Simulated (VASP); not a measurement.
# CuO (P1) in VASP: single point with PBEsol

Aim: the single point of CuO with PBEsol.

Program: VASP 6.6.1. These are calculated values, not measurements. Logs are shortened: lines on timing, memory, paths and dates and some standing lists are left out, and cuts for length are marked.

### Step 1. The cell of the first run

The typed cell holds 8 atoms: a = 2.894 Å, b = 5.788 Å, c = 5.857 Å, α = 60.39°, β = 89.89°, γ = 89.78°.

### Step 2. Single point, PBEsol

The input, INCAR:

```
SYSTEM = CuO
ALGO = Fast
EDIFF = 1E-6
ENCUT = 520
GGA = PS
ISIF = 2
ISMEAR = 0
LASPH = .True.
LCHARG = .False.
LREAL = .False.
LWAVE = .False.
NBANDS = 44
NELM = 100
PREC = Accurate
SIGMA = 0.15
```

The input, KPOINTS:

```
k-points
0
Gamma
  12 8 8
  0 0 0
```

The input, POSCAR:

```
CuO
1.0
    2.0425330805     -2.0503581781      0.0000000000
   -4.0850661609     -4.1007163563      0.0000000000
   -2.0425330805     -2.0503581781     -5.0922648297
Cu O
4 4
Direct
    0.0553264421      0.7656342662     -0.0066699449
   -0.0553264421      0.2343657338      0.0066699449
    0.4953761607      0.3293548902      0.4609439870
    0.5046238393      0.6706451098      0.5390560130
    0.5991669671      0.4245157697      0.6969743872
    0.4008330329      0.8254842303      0.8030256128
    0.5442495518      0.6223005654      0.2448348979
    0.4557504482      0.1276994346      0.2551651021
```

Potentials or basis: VASP PAW PBE potentials, release 64 (Cu, O).

Launch:

```
$ cat potpaw_PBE.64/Cu/POTCAR potpaw_PBE.64/O/POTCAR > POTCAR
$ mpirun -np 1 vasp_std > vasp.out
```

OUTCAR:

```text
SYSTEM = CuO
   EDIFF = 1E-6
   ENCUT = 520
   GGA = PS
   ISIF = 2
   ISMEAR = 0
   LASPH = .True.
   LREAL = .False.
   NELM = 100
   PREC = Accurate

 ion  position               nearest neighbor table
   1  0.055  0.766  0.993-   6 1.41   7 1.91   7 1.96   6 2.14   2 2.77
   2  0.945  0.234  0.007-   5 1.88   8 1.90   8 1.95   1 2.77
   3  0.495  0.329  0.461-   7 1.54   5 1.75   8 2.05   4 2.24
   4  0.505  0.671  0.539-   5 1.29   7 1.88   6 2.16   3 2.24   8 2.33
   5  0.599  0.425  0.697-   4 1.29   3 1.75   2 1.88
   6  0.401  0.825  0.803-   1 1.41   1 2.14   4 2.16
   7  0.544  0.622  0.245-   3 1.54   4 1.88   1 1.91   1 1.96
   8  0.456  0.128  0.255-   2 1.90   2 1.95   3 2.05   4 2.33

  LATTYP: Found a base centered monoclinic cell.
 ALAT       =     5.7882329060
 B/A-ratio  =     1.7595231265
 C/A-ratio  =     0.5000000000
 COS(beta)  =    -0.0038237366

  Lattice vectors:

 A1 = (   2.0425330804,   2.0503581782,  -5.0922648297)
 A2 = (   2.0425330805,   2.0503581781,   5.0922648297)
 A3 = (   2.0425330805,  -2.0503581781,   0.0000000000)

Analysis of symmetry for initial positions (statically):
=====================================================================
 Subroutine PRICEL returns:
 Original cell was already a primitive cell.

 Routine SETGRP: Setting up the symmetry group for a
 base centered monoclinic supercell.

 Subroutine GETGRP returns: Found  1 space group operations
 (whereof  1 operations were pure point group operations)
 out of a pool of  4 trial point group operations.

The static configuration has the point symmetry C_1 .

Analysis of symmetry for dynamics (positions and initial velocities):
=====================================================================
 Subroutine PRICEL returns:
 Original cell was already a primitive cell.

 Routine SETGRP: Setting up the symmetry group for a
 base centered monoclinic supercell.

 Subroutine GETGRP returns: Found  1 space group operations
 (whereof  1 operations were pure point group operations)
 out of a pool of  4 trial point group operations.

The dynamic configuration has the point symmetry C_1 .

 Subroutine INISYM returns: Found  1 space group operations
 (whereof  1 operations are pure point group operations),
 and found     1 'primitive' translations

----------------------------------------------------------------------------------------

                                     Primitive cell

  volume of cell :      85.3041

  direct lattice vectors                    reciprocal lattice vectors
     2.042533081 -2.050358178  0.000000000     0.244794077 -0.243859832 -0.000000000
    -4.085066161 -4.100716356  0.000000000    -0.122397038 -0.121929916  0.098188138
    -2.042533081 -2.050358178 -5.092264830     0.000000000  0.000000000 -0.196376275

  length of vectors
     2.894116453  5.788232906  5.857223842     0.345531124  0.198718016  0.196376275

  position of ions in fractional coordinates (direct lattice)
     0.055326442  0.765634266  0.993330055
     0.944673558  0.234365734  0.006669945
     0.495376161  0.329354890  0.460943987
     0.504623839  0.670645110  0.539056013
     0.599166967  0.424515770  0.696974387
     0.400833033  0.825484230  0.803025613
     0.544249552  0.622300565  0.244834898
     0.455750448  0.127699435  0.255165102

  ion indices of the primitive-cell ions
   primitive index   ion index
                 1           1
                 2           2
                 3           3
                 4           4
                 5           5
                 6           6
                 7           7
                 8           8

----------------------------------------------------------------------------------------

 KPOINTS: k-points

Automatic generation of k-mesh.
 Grid dimensions read from file:
 generate k-points for:   12    8    8

 Generating k-lattice:

  Cartesian coordinates                     Fractional coordinates (reciprocal lattice)
     0.020399506 -0.020321653 -0.000000000     0.083333333  0.000000000 -0.000000000
    -0.015299630 -0.015241239  0.012273517     0.000000000  0.125000000 -0.000000000
     0.000000000  0.000000000 -0.024547034     0.000000000  0.000000000  0.125000000

  Length of vectors
     0.028794260  0.024839752  0.024547034

  Shift w.r.t. Gamma in fractional coordinates (k-lattice)
     0.000000000  0.000000000  0.000000000

 Subroutine IBZKPT returns following result:
 ===========================================

 Found    388 irreducible k-points:

 Following reciprocal coordinates:
            Coordinates               Weight
  0.000000  0.000000  0.000000      1.000000
  0.083333 -0.000000 -0.000000      2.000000
  0.166667 -0.000000 -0.000000      2.000000
  0.250000 -0.000000  0.000000      2.000000
  0.333333  0.000000  0.000000      2.000000
  0.416667  0.000000  0.000000      2.000000
[... 16 lines left out ...]
  0.416667 -0.125000 -0.125000      2.000000
 -0.333333  0.125000 -0.000000      2.000000
 [... further k-points ...]
   k-points           NKPTS =    388   k-points in BZ     NKDIM =    388   number of bands    NBANDS=     44
   number of dos      NEDOS =    301   number of ions     NIONS =      8
   total plane-waves  NPLWV =  55296
   dimension x,y,z NGX =    24 NGY =   48 NGZ =   48
   dimension x,y,z NGXF=    48 NGYF=   96 NGZF=   96
   ions per type =               4   4
   NGX,Y,Z   is equivalent  to a cutoff of  13.79, 13.79, 13.62 a.u.
   NGXF,Y,Z  is equivalent  to a cutoff of  27.57, 27.57, 27.25 a.u.
 SYSTEM =  CuO
   PREC   = accura    normal or accurate (medium, high low for compatibility)
   ISTART =      0    job   : 0-new  1-cont  2-samecut
   ICHARG =      2    charge: 1-file 2-atom 10-const
   ISPIN  =      1    spin polarized calculation?
   LNONCOLLINEAR =      F non collinear calculations
   LSORBIT =      F    spin-orbit coupling
   LASPH  =      T    aspherical Exc in radial PAW
   ENCUT  =  520.0 eV  38.22 Ry    6.18 a.u.   5.38 10.76 10.89*2*pi/ulx,y,z
   NELM   =    100;   NELMIN=  2; NELMDL= -5     # of ELM steps
   EDIFF  = 0.1E-05   stopping-criterion for ELM
   LREAL  =      F    real-space projection
   EDIFFG = 0.1E-04   stopping-criterion for IOM
   NSW    =      0    number of steps for IOM
   IBRION =     -1    ionic relax: 0-MD 1-quasi-New 2-CG
   NFREE  =      0    steps in history (QN), initial steepest desc. (CG)
   ISIF   =      2    stress and relaxation
   ISYM   =      2    0-nonsym 1-usesym 2-fastsym
   POTIM  = 0.5000    time-step for ionic-motion
   TEBEG  =    0.0;   TEEND  =   0.0 temperature during run
   PSTRESS=    0.0 pullay stress
   NELECT =      68.0000    total number of electrons
   NUPDOWN=      -1.0000    fix difference up-down
   EMIN   =  10.00;   EMAX   =-10.00  energy-range for DOS
   EFERMI =   0.00;   METHOD = LEGACY
   ISMEAR =     0;   SIGMA  =   0.15  broadening in eV -4-tet -1-fermi 0-gaus
   EFERMI_NEDOS =   21; number of points for ismear=-14 and -15
   IALGO  =     68    algorithm
   IMIX   =      4    mixing-type and parameters
     AMIX     =   0.40;   BMIX     =  1.00
     AMIX_MAG =   1.60;   BMIX_MAG =  1.00
  volume/ion in A,a.u.               =      10.66        71.96
  Fermi-wavevector in a.u.,A,eV,Ry     =   1.517940  2.868490 31.349743  2.304141
  Thomas-Fermi vector in A             =   2.627128
   LORBIT       =      0    0 simple, 1 ext, 2 COOP (PROOUT), +10 PAW based schemes
   GGA     = PS    functional components
   LHFCALC =     F    Hartree Fock is set to
   AEXX    =    0.0000 exact exchange contribution
   IVDW    =     0    specifies the selected vdW correction
   LEPSILON=     F    determine dielectric tensor
   LRPA    =     F    only Hartree local field effects (RPA)
 non-spin polarized calculation
 RMM-DIIS sequential band-by-band and
 Gauss-broadening in eV      SIGMA  =   0.15
  energy-cutoff  :      520.00
  volume of cell :       85.30
 maximum number of plane-waves:      2318
 NGX is ok and might be reduce to    24

 number of electron      68.0000009 magnetization

 Free energy of the ion-electron system (eV)
  ---------------------------------------------------
  ext. energy  EPLUGINS =         0.00000000
  ---------------------------------------------------
  free energy    TOTEN  =       -29.10790041 eV

  energy without entropy =      -29.03550523  energy(sigma->0) =      -29.07170282

 E-fermi :   5.3115     XC(G=0): -11.6899

 val. band max:        5.3103886235   @ k =   0.4167   0.2500   0.1250
 cond. band min:       5.3116212748   @ k =  -0.0833   0.5000   0.5000
 fundamental gap:      0.0012326513
 Fermi energy:         5.3114716404

 k-point     1 :       0.0000    0.0000    0.0000
  band No.  band energies     occupation
      1     -16.8684      2.00000
      2     -15.5933      2.00000
      3     -14.2925      2.00000
      4     -12.6732      2.00000
      5      -4.8036      2.00000
      6      -4.0989      2.00000
[... 36 lines left out ...]
     43      14.0333      0.00000
     44      17.7792      0.00000

 k-point     2 :       0.0833   -0.0000   -0.0000
  band No.  band energies     occupation
      1     -16.8453      2.00000
      2     -15.5596      2.00000
      3     -14.2867      2.00000
      4     -12.6478      2.00000
      5      -4.7829      2.00000
      6      -4.0910      2.00000
[... 36 lines left out ...]
     43      14.2045      0.00000
     44      17.7495      0.00000

 k-point     3 :       0.1667   -0.0000   -0.0000
  band No.  band energies     occupation
      1     -16.7819      2.00000
      2     -15.4649      2.00000
      3     -14.2720      2.00000
      4     -12.5774      2.00000
      5      -4.7276      2.00000
      6      -4.0710      2.00000
[... 976 lines left out ...]
     43      14.6473      0.00000
     44      15.4768      0.00000

 k-point    24 :      -0.3333    0.1250   -0.0000
  band No.  band energies     occupation
      1     -16.6024      2.00000
      2     -15.1851      2.00000
      3     -14.2390      2.00000
      4     -12.3837      2.00000
      5      -4.5830      2.00000
      6      -4.0357      2.00000
[... 36 lines left out ...]
     43      15.1486      0.00000
     44      15.6718      0.00000

 [... further k-points ...]

------------------------ aborting loop because EDIFF is reached ----------------------------------------

  FORCE on cell =-STRESS in cart. coord.  units (eV):
  Direction    XX          YY          ZZ          XY          YZ          ZX
  --------------------------------------------------------------------------------------
  -------------------------------------------------------------------------------------
  Total       38.5018321     19.2995267     47.4096202     10.8443596    -22.0764965    -12.2951758
  in kB      723.1396452    362.4828260    890.4453120    203.6782637   -414.6397450   -230.9274283
  external PRESSURE =     658.6892611 kB  Pullay stress =       0.0000000 kB

 VOLUME and BASIS-vectors are now :
 -----------------------------------------------------------------------------
  energy-cutoff  :      520.00
  volume of cell :       85.30
      direct lattice vectors                 reciprocal lattice vectors
     2.042533081 -2.050358178  0.000000000     0.244794077 -0.243859832 -0.000000000
    -4.085066161 -4.100716356  0.000000000    -0.122397038 -0.121929916  0.098188138
    -2.042533081 -2.050358178 -5.092264830     0.000000000  0.000000000 -0.196376275

 POSITION                                       TOTAL-FORCE (eV/Angst)
 -----------------------------------------------------------------------------------
     -5.04357     -5.28977     -5.05830       -12.434865      9.008430    -13.100986
      0.95850     -2.91166     -0.03397         0.655432     -0.730623     -0.932646
     -1.27511     -3.31139     -2.34725         7.933346      9.569605     -5.716858
     -2.80996     -4.89004     -2.74502       -29.341746    -18.013424     23.850986
     -1.93395     -4.39837     -3.54918        25.351853     14.001573    -26.943058
     -4.19365     -5.85342     -4.08922        11.908297     -8.601403     14.737256
     -1.93057     -4.16978     -1.24676        -3.889894     -5.942929      8.553248
     -0.11196     -1.98129     -1.29937        -0.182423      0.708773     -0.447942
 -----------------------------------------------------------------------------------
    total drift:                               -0.000650      0.000313     -0.000153

  FREE ENERGIE OF THE ION-ELECTRON SYSTEM (eV)
  ---------------------------------------------------
  free  energy   TOTEN  =       -29.1079004117 eV

  energy  without entropy=      -29.0355052322  energy(sigma->0) =      -29.07170282
```

Run time: 24 min. Hardware: 1 thread of Oxide Virtual Turin-like, shared host; peak memory 0.99 GiB.

What came out:

```yaml
Free_energy: -29.1079 eV
Pressure: 65.9 GPa
Largest_force: 41.884 eV/Å
Band_gap_on_the_k_mesh: zero (bands 34 and 35 overlap by 0.53 eV)
```

Forces on the atoms (eV/Å):
```
Cu  -12.435   9.008 -13.101
Cu    0.655  -0.731  -0.933
Cu    7.933   9.570  -5.717
Cu  -29.342 -18.013  23.851
O    25.352  14.002 -26.943
O    11.908  -8.601  14.737
O    -3.890  -5.943   8.553
O    -0.182   0.709  -0.448
```

Caveat: atoms lie so close that the PAW spheres overlap strongly, which falsifies energies and pressures; the stress differs along the axes, from 36 to 89 GPa; the PAW data sets were made with another functional, which shifts forces and pressure a little; semilocal functionals often make such compounds metallic where correlation or magnetic order opens a gap, which also shifts bond lengths.
